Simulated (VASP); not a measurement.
# Ag (Pm-3m) in VASP: a series of runs

Runs on Ag. Level: PBE. Tasks: relaxation of cell and atoms, single point.

All numbers are computed with VASP 6.6.1; they aren't measurements. Logs are shortened: lines on timing, memory, paths and dates and some standing lists are left out, and cuts for length are marked.

## 1. The cell of the first run

Symmetry: Pm-3m, No. 221, cubic system. The conventional cell has a = 2.770 Å, b = 2.770 Å, c = 2.770 Å, α = 90.00°, β = 90.00°, γ = 90.00°. Within 3.7 Å of Ag (site symmetry m-3m) lie 6 Ag at 2.77 Å.

## 2. Relaxation of cell and atoms, PBE

The input, INCAR:

```
PREC     = Accurate       # precision mode
ENCUT    = 600            # plane-wave cutoff, eV
EDIFF    = 1E-7           # SCF threshold, eV
ISMEAR   = -1             # smearing method
SIGMA    = 0.05           # smearing width, eV
LREAL    = F              # projectors in reciprocal space
LASPH    = T              # aspherical terms in the spheres
NELM     = 80             # most SCF steps
ALGO     = Normal         # electronic algorithm
ISIF     = 3              # what is computed and relaxed
LWAVE    = F              # write WAVECAR
LCHARG   = F              # write CHGCAR
GGA      = PE             # functional
IBRION   = 2              # ionic algorithm
NSW      = 100            # ionic steps
EDIFFG   = -0.005         # ionic threshold
```

The input, KPOINTS:

```
Automatic mesh
0
Gamma
  12 12 12
```

The input, POSCAR:

```
Ag
1.0
    2.7700126120      0.0000000000      0.0000000000
    0.0000000000      2.7700126120      0.0000000000
    0.0000000000      0.0000000000      2.7700126120
Ag
1
Direct
    0.0000000000      0.0000000000      0.0000000000
```

Potentials or basis: VASP PAW PBE potentials, release 64 (Ag).

Run with:

```console
$ cat potpaw_PBE.64/Ag/POTCAR > POTCAR
$ mpirun -np 1 vasp_std > vasp.out
```

OUTCAR:

```text
PREC = Accurate
   ENCUT = 600
   EDIFF = 1E-7
   ISMEAR = -1
   LREAL = F
   LASPH = T
   NELM = 80
   ISIF = 3
   GGA = PE
   IBRION = 2
   NSW = 100
   EDIFFG = -0.005

 ion  position               nearest neighbor table
   1  0.000  0.000  0.000-

  LATTYP: Found a simple cubic cell.
 ALAT       =     2.7700126120

  Lattice vectors:

 A1 = (   2.7700126120,   0.0000000000,   0.0000000000)
 A2 = (   0.0000000000,   2.7700126120,   0.0000000000)
 A3 = (   0.0000000000,   0.0000000000,   2.7700126120)

Analysis of symmetry for initial positions (statically):
=====================================================================
 Subroutine PRICEL returns:
 Original cell was already a primitive cell.

 Routine SETGRP: Setting up the symmetry group for a
 simple cubic supercell.

 Subroutine GETGRP returns: Found 48 space group operations
 (whereof 48 operations were pure point group operations)
 out of a pool of 48 trial point group operations.

The static configuration has the point symmetry O_h .

Analysis of symmetry for dynamics (positions and initial velocities):
=====================================================================
 Subroutine PRICEL returns:
 Original cell was already a primitive cell.

 Routine SETGRP: Setting up the symmetry group for a
 simple cubic supercell.

 Subroutine GETGRP returns: Found 48 space group operations
 (whereof 48 operations were pure point group operations)
 out of a pool of 48 trial point group operations.

The dynamic configuration has the point symmetry O_h .

 Subroutine INISYM returns: Found 48 space group operations
 (whereof 48 operations are pure point group operations),
 and found     1 'primitive' translations

----------------------------------------------------------------------------------------

                                     Primitive cell

  volume of cell :      21.2542

  direct lattice vectors                    reciprocal lattice vectors
     2.770012612  0.000000000  0.000000000     0.361009187  0.000000000  0.000000000
     0.000000000  2.770012612  0.000000000     0.000000000  0.361009187  0.000000000
     0.000000000  0.000000000  2.770012612     0.000000000  0.000000000  0.361009187

  length of vectors
     2.770012612  2.770012612  2.770012612     0.361009187  0.361009187  0.361009187

  position of ions in fractional coordinates (direct lattice)
     0.000000000  0.000000000  0.000000000

  ion indices of the primitive-cell ions
   primitive index   ion index
                 1           1

----------------------------------------------------------------------------------------

 KPOINTS: Automatic mesh

Automatic generation of k-mesh.
 Grid dimensions read from file:
 generate k-points for:   12   12   12

 Generating k-lattice:

  Cartesian coordinates                     Fractional coordinates (reciprocal lattice)
     0.030084099  0.000000000  0.000000000     0.083333333  0.000000000  0.000000000
     0.000000000  0.030084099  0.000000000     0.000000000  0.083333333  0.000000000
     0.000000000  0.000000000  0.030084099     0.000000000  0.000000000  0.083333333

  Length of vectors
     0.030084099  0.030084099  0.030084099

  Shift w.r.t. Gamma in fractional coordinates (k-lattice)
     0.000000000  0.000000000  0.000000000

 Subroutine IBZKPT returns following result:
 ===========================================

 Found     84 irreducible k-points:

 Following reciprocal coordinates:
            Coordinates               Weight
  0.000000  0.000000  0.000000      1.000000
  0.083333  0.000000  0.000000      6.000000
  0.166667  0.000000  0.000000      6.000000
  0.250000  0.000000  0.000000      6.000000
  0.333333  0.000000  0.000000      6.000000
  0.416667  0.000000  0.000000      6.000000
[... 16 lines left out ...]
  0.333333  0.333333  0.000000     12.000000
  0.416667  0.333333  0.000000     24.000000
 [... further k-points ...]
   k-points           NKPTS =     84   k-points in BZ     NKDIM =     84   number of bands    NBANDS=      9
   number of dos      NEDOS =    301   number of ions     NIONS =      1
   total plane-waves  NPLWV =  13824
   dimension x,y,z NGX =    24 NGY =   24 NGZ =   24
   dimension x,y,z NGXF=    48 NGYF=   48 NGZF=   48
   ions per type =               1
   NGX,Y,Z   is equivalent  to a cutoff of  14.40, 14.40, 14.40 a.u.
   NGXF,Y,Z  is equivalent  to a cutoff of  28.81, 28.81, 28.81 a.u.
 SYSTEM =  unknown system
   PREC   = accura    normal or accurate (medium, high low for compatibility)
   ISTART =      0    job   : 0-new  1-cont  2-samecut
   ICHARG =      2    charge: 1-file 2-atom 10-const
   ISPIN  =      1    spin polarized calculation?
   LNONCOLLINEAR =      F non collinear calculations
   LSORBIT =      F    spin-orbit coupling
   LASPH  =      T    aspherical Exc in radial PAW
   ENCUT  =  600.0 eV  44.10 Ry    6.64 a.u.   5.53  5.53  5.53*2*pi/ulx,y,z
   NELM   =     80;   NELMIN=  2; NELMDL= -5     # of ELM steps
   EDIFF  = 0.1E-06   stopping-criterion for ELM
   LREAL  =      F    real-space projection
   EDIFFG = -.5E-02   stopping-criterion for IOM
   NSW    =    100    number of steps for IOM
   IBRION =      2    ionic relax: 0-MD 1-quasi-New 2-CG
   NFREE  =      1    steps in history (QN), initial steepest desc. (CG)
   ISIF   =      3    stress and relaxation
   ISYM   =      2    0-nonsym 1-usesym 2-fastsym
   POTIM  = 0.5000    time-step for ionic-motion
   TEBEG  =    0.0;   TEEND  =   0.0 temperature during run
   PSTRESS=    0.0 pullay stress
   NELECT =      11.0000    total number of electrons
   NUPDOWN=      -1.0000    fix difference up-down
   EMIN   =  10.00;   EMAX   =-10.00  energy-range for DOS
   EFERMI =   0.00;   METHOD = LEGACY
   ISMEAR =    -1;   SIGMA  =   0.05  broadening in eV -4-tet -1-fermi 0-gaus
   EFERMI_NEDOS =   21; number of points for ismear=-14 and -15
   IALGO  =     38    algorithm
   IMIX   =      4    mixing-type and parameters
     AMIX     =   0.40;   BMIX     =  1.00
     AMIX_MAG =   1.60;   BMIX_MAG =  1.00
  volume/ion in A,a.u.               =      21.25       143.43
  Fermi-wavevector in a.u.,A,eV,Ry     =   1.314389  2.483835 23.505683  1.727619
  Thomas-Fermi vector in A             =   2.444645
   LORBIT       =      0    0 simple, 1 ext, 2 COOP (PROOUT), +10 PAW based schemes
   GGA     = PE    functional components
   LHFCALC =     F    Hartree Fock is set to
   AEXX    =    0.0000 exact exchange contribution
   IVDW    =     0    specifies the selected vdW correction
   LEPSILON=     F    determine dielectric tensor
   LRPA    =     F    only Hartree local field effects (RPA)
 conjugate gradient relaxation of ions
 non-spin polarized calculation
  energy-cutoff  :      600.00
  volume of cell :       21.25
 maximum number of plane-waves:       739
 NGX is ok and might be reduce to    24
   NGX = 11   NGY = 11   NGZ = 11

--------------------------------------- Ionic step        1  -------------------------------------------

 number of electron      10.9999999 magnetization

 Free energy of the ion-electron system (eV)
  ---------------------------------------------------
  ext. energy  EPLUGINS =         0.00000000
  ---------------------------------------------------
  free energy    TOTEN  =        -2.38434010 eV

  energy without entropy =       -2.38100885  energy(sigma->0) =       -2.38267447

------------------------ aborting loop because EDIFF is reached ----------------------------------------

  FORCE on cell =-STRESS in cart. coord.  units (eV):
  Direction    XX          YY          ZZ          XY          YZ          ZX
  --------------------------------------------------------------------------------------
  -------------------------------------------------------------------------------------
  Total       -0.1826259     -0.1826259     -0.1826259     -0.0000000      0.0000000     -0.0000000
  in kB      -13.7666356    -13.7666356    -13.7666356     -0.0000000      0.0000000     -0.0000000
  external PRESSURE =     -13.7666356 kB  Pullay stress =       0.0000000 kB
[... 55 lines left out ...]
  energy  without entropy=       -2.3830382812  energy(sigma->0) =       -2.38466048

--------------------------------------- Ionic step        3  -------------------------------------------

 number of electron      10.9999996 magnetization

 Free energy of the ion-electron system (eV)
  ---------------------------------------------------
  ext. energy  EPLUGINS =         0.00000000
  ---------------------------------------------------
  free energy    TOTEN  =        -2.38637545 eV

  energy without entropy =       -2.38312459  energy(sigma->0) =       -2.38475002

 E-fermi :   5.9060     XC(G=0): -10.9731

 val. band max:        5.8293653576   @ k =   0.4167   0.2500   0.0000
 cond. band min:       5.9745747823   @ k =   0.3333   0.3333   0.1667
 fundamental gap:      0.1452094247
 Fermi energy:         5.9060438686

 k-point     1 :       0.0000    0.0000    0.0000
  band No.  band energies     occupation
      1      -0.4416      2.00000
      2       0.2191      2.00000
      3       0.2191      2.00000
      4       3.1147      2.00000
      5       3.1147      2.00000
      6       3.1147      2.00000
      7      19.8217      0.00000
      8      19.8217      0.00000
      9      19.8217      0.00000
[... 265 lines left out ...]
 k-point    24 :       0.4167    0.3333    0.0000
  band No.  band energies     occupation
      1       0.6707      2.00000
      2       0.8538      2.00000
      3       2.3555      2.00000
      4       2.5363      2.00000
      5       2.8593      2.00000
      6       6.7063      0.00000
      7      10.4392      0.00000
      8      15.3233      0.00000
      9      18.5408      0.00000

 [... further k-points ...]

------------------------ aborting loop because EDIFF is reached ----------------------------------------

  FORCE on cell =-STRESS in cart. coord.  units (eV):
  Direction    XX          YY          ZZ          XY          YZ          ZX
  --------------------------------------------------------------------------------------
  -------------------------------------------------------------------------------------
  Total       -0.0010152     -0.0010152     -0.0010152      0.0000000     -0.0000000      0.0000000
  in kB       -0.0782228     -0.0782228     -0.0782228      0.0000000     -0.0000000      0.0000000
  external PRESSURE =      -0.0782228 kB  Pullay stress =       0.0000000 kB
[... 16 lines left out ...]
  FREE ENERGIE OF THE ION-ELECTRON SYSTEM (eV)
  ---------------------------------------------------
  free  energy   TOTEN  =        -2.3863754492 eV

  energy  without entropy=       -2.3831245883  energy(sigma->0) =       -2.38475002

 reached required accuracy - stopping structural energy minimisation
```

Run time: 17 s. Hardware: 1 thread of Intel Xeon Platinum 8259CL at 2.50GHz (Skylake/Cascade Lake), shared host; peak memory 0.16 GiB.

What came out:

```
Free energy                            : -2.3864 eV
Relaxed volume                         : 20.79 Å³/atom
Relaxed cell                           : a = 2.750 Å, b = 2.750 Å, c = 2.750 Å, α = 90.00°, β = 90.00°, γ = 90.00°
Space group after relaxing (to 0.05 Å) : Pm-3m (No. 221)
Energy gained by relaxing              : 2.0 meV/atom
Ionic steps                            : 3
Pressure after relaxing                : 0.0 GPa
```

The path:
| step | energy change (eV) | largest force (eV/Å) | pressure (GPa) | volume (Å³) |
| --- | --- | --- | --- | --- |
| 1 | 0.0000 | 0.0000 | -1.38 | 21.25 |
| 2 | -0.0019 | 0.0000 | 0.33 | 20.70 |
| 3 | -0.0020 | 0.0000 | -0.01 | 20.79 |

Final structure:
```
Ag
1.0
     2.74988    0.00000    0.00000
     0.00000    2.74988    0.00000
     0.00000    0.00000    2.74988
Ag
1
Cartesian
  0.0000 0.0000 0.0000
```

## 3. Single point, PBE (volume scaled by 0.9405)

The input, INCAR:

```
SYSTEM = Ag
PREC = Accurate ; ENCUT = 520
EDIFF = 1E-6 ; ISMEAR = -1
SIGMA = 0.05 ; LREAL = .False.
LASPH = .True. ; NELM = 100
ALGO = Normal ; ISIF = 2
LWAVE = .False. ; LCHARG = .False.
GGA = PE ; NBANDS = 12
```

The input, KPOINTS:

```
Automatic mesh
0
Gamma
  12 12 12
  0 0 0
```

The input, POSCAR:

```
Ag
1.0
    2.6957643770      0.0000000000      0.0000000000
    0.0000000000      2.6957643770      0.0000000000
    0.0000000000      0.0000000000      2.6957643770
Ag
1
Direct
    0.0000000000      0.0000000000      0.0000000000
```

Potentials or basis: VASP PAW PBE potentials, release 64 (Ag).

Run with:

```console
$ cat potpaw_PBE.64/Ag/POTCAR > POTCAR
$ mpirun -np 1 vasp_std > vasp.out
```

OUTCAR:

```text
SYSTEM = Ag
   PREC = Accurate
   ENCUT = 520
   EDIFF = 1E-6
   ISMEAR = -1
   LREAL = .False.
   LASPH = .True.
   NELM = 100
   ISIF = 2
   GGA = PE

 ion  position               nearest neighbor table
   1  0.000  0.000  0.000-

  LATTYP: Found a simple cubic cell.
 ALAT       =     2.6957643770

  Lattice vectors:

 A1 = (   2.6957643770,   0.0000000000,   0.0000000000)
 A2 = (   0.0000000000,   2.6957643770,   0.0000000000)
 A3 = (   0.0000000000,   0.0000000000,   2.6957643770)

Analysis of symmetry for initial positions (statically):
=====================================================================
 Subroutine PRICEL returns:
 Original cell was already a primitive cell.

 Routine SETGRP: Setting up the symmetry group for a
 simple cubic supercell.

 Subroutine GETGRP returns: Found 48 space group operations
 (whereof 48 operations were pure point group operations)
 out of a pool of 48 trial point group operations.

The static configuration has the point symmetry O_h .

Analysis of symmetry for dynamics (positions and initial velocities):
=====================================================================
 Subroutine PRICEL returns:
 Original cell was already a primitive cell.

 Routine SETGRP: Setting up the symmetry group for a
 simple cubic supercell.

 Subroutine GETGRP returns: Found 48 space group operations
 (whereof 48 operations were pure point group operations)
 out of a pool of 48 trial point group operations.

The dynamic configuration has the point symmetry O_h .

 Subroutine INISYM returns: Found 48 space group operations
 (whereof 48 operations are pure point group operations),
 and found     1 'primitive' translations

----------------------------------------------------------------------------------------

                                     Primitive cell

  volume of cell :      19.5905
[... 106 lines left out ...]
     AMIX     =   0.40;   BMIX     =  1.00
     AMIX_MAG =   1.60;   BMIX_MAG =  1.00
  volume/ion in A,a.u.               =      19.59       132.20
  Fermi-wavevector in a.u.,A,eV,Ry     =   1.350591  2.552247 24.818327  1.824096
  Thomas-Fermi vector in A             =   2.478083
   LORBIT       =      0    0 simple, 1 ext, 2 COOP (PROOUT), +10 PAW based schemes
   GGA     = PE    functional components
[... 5 lines left out ...]
 non-spin polarized calculation
  energy-cutoff  :      520.00
  volume of cell :       19.59
 maximum number of plane-waves:       552
   NGX = 11   NGY = 11   NGZ = 11

 number of electron      10.9999990 magnetization

 Free energy of the ion-electron system (eV)
  ---------------------------------------------------
  ext. energy  EPLUGINS =         0.00000000
  ---------------------------------------------------
  free energy    TOTEN  =        -2.36922222 eV

  energy without entropy =       -2.36596092  energy(sigma->0) =       -2.36759157

 E-fermi :   6.5811     XC(G=0): -11.3061

 val. band max:        6.5152601181   @ k =   0.4167   0.1667   0.1667
 cond. band min:       6.5990875394   @ k =   0.5000   0.0833   0.0833
 fundamental gap:      0.0838274213
 Fermi energy:         6.5810782025

 k-point     1 :       0.0000    0.0000    0.0000
  band No.  band energies     occupation
      1      -0.1207      2.00000
      2       0.6022      2.00000
      3       0.6022      2.00000
      4       3.8031      2.00000
      5       3.8031      2.00000
      6       3.8031      2.00000
      7      20.9456      0.00000
      8      20.9456      0.00000
      9      20.9456      0.00000
     10      26.2834      0.00000
     11      26.2834      0.00000
     12      26.7300      0.00000
[... 331 lines left out ...]
 k-point    24 :       0.4167    0.3333    0.0000
  band No.  band energies     occupation
      1       1.0679      2.00000
      2       1.3038      2.00000
      3       2.9567      2.00000
      4       3.1580      2.00000
      5       3.5010      2.00000
      6       7.4105      0.00000
      7      11.2957      0.00000
      8      16.4727      0.00000
      9      19.7083      0.00000
     10      26.9930      0.00000
     11      29.0339      0.00000
     12      29.5531      0.00000

 [... further k-points ...]

------------------------ aborting loop because EDIFF is reached ----------------------------------------

  FORCE on cell =-STRESS in cart. coord.  units (eV):
  Direction    XX          YY          ZZ          XY          YZ          ZX
  --------------------------------------------------------------------------------------
  -------------------------------------------------------------------------------------
  Total        0.5729792      0.5729792      0.5729792     -0.0000000      0.0000000     -0.0000000
  in kB       46.8601458     46.8601458     46.8601458     -0.0000000      0.0000000     -0.0000000
  external PRESSURE =      46.8601458 kB  Pullay stress =       0.0000000 kB

 VOLUME and BASIS-vectors are now :
 -----------------------------------------------------------------------------
  energy-cutoff  :      520.00
  volume of cell :       19.59
      direct lattice vectors                 reciprocal lattice vectors
     2.695764377  0.000000000  0.000000000     0.370952302  0.000000000  0.000000000
     0.000000000  2.695764377  0.000000000     0.000000000  0.370952302  0.000000000
     0.000000000  0.000000000  2.695764377     0.000000000  0.000000000  0.370952302

 POSITION                                       TOTAL-FORCE (eV/Angst)
 -----------------------------------------------------------------------------------
      0.00000      0.00000      0.00000         0.000000      0.000000      0.000000
 -----------------------------------------------------------------------------------
    total drift:                                0.000000      0.000000      0.000000

  FREE ENERGIE OF THE ION-ELECTRON SYSTEM (eV)
  ---------------------------------------------------
  free  energy   TOTEN  =        -2.3692222216 eV

  energy  without entropy=       -2.3659609208  energy(sigma->0) =       -2.36759157
```

OSZICAR:

```text
N       E                     dE             d eps       ncg     rms          rms(c)
DAV:   1     0.523244697984E+02    0.52324E+02   -0.53405E+03  2032   0.808E+02
DAV:   2    -0.176679266126E+01   -0.54091E+02   -0.51426E+02  2312   0.190E+02
DAV:   3    -0.257681423918E+01   -0.81002E+00   -0.80952E+00  2388   0.247E+01
DAV:   4    -0.257963888386E+01   -0.28246E-02   -0.28245E-02  2204   0.150E+00
DAV:   5    -0.257966660312E+01   -0.27719E-04   -0.27719E-04  2396   0.139E-01    0.440E+00
DAV:   6    -0.237903684103E+01    0.20063E+00   -0.79396E-01  2196   0.785E+00    0.294E+00
DAV:   7    -0.237193467357E+01    0.71022E-02   -0.76518E-03  2232   0.806E-01    0.167E+00
DAV:   8    -0.236920654515E+01    0.27281E-02   -0.90497E-04  2244   0.227E-01    0.667E-02
DAV:   9    -0.236921615500E+01   -0.96098E-05   -0.10571E-05  2240   0.234E-02    0.141E-02
DAV:  10    -0.236922268158E+01   -0.65266E-05   -0.50896E-06  2252   0.200E-02    0.465E-03
DAV:  11    -0.236922222160E+01    0.45998E-06   -0.10694E-07  1204   0.267E-03
   1 F= -.23692222E+01 E0= -.23675916E+01  d E =-.326130E-02
```

stdout:

```text
POSCAR found type information on POSCAR Ag
 POSCAR found :  1 types and       1 ions
 scaLAPACK will be used
 LDA part: xc-table for (Slater+PW92), standard interpolation
 POSCAR, INCAR and KPOINTS ok, starting setup
 FFT: planning ... GRIDC
 FFT: planning ... GRID_SOFT
 FFT: planning ... GRID
 WAVECAR not read
 entering main loop
```

It took 6.3 s on 1 thread of Intel Xeon 6975P-C (Granite Rapids), shared host; peak memory 0.13 GiB.

Results:

| Item | Value |
| --- | --- |
| Free energy | -2.3692 eV |
| Pressure | 4.7 GPa |

Caveat: the cell differs from its parent crystal (volume scaled by 0.9405).

(Part 1 of 2 ends here.)
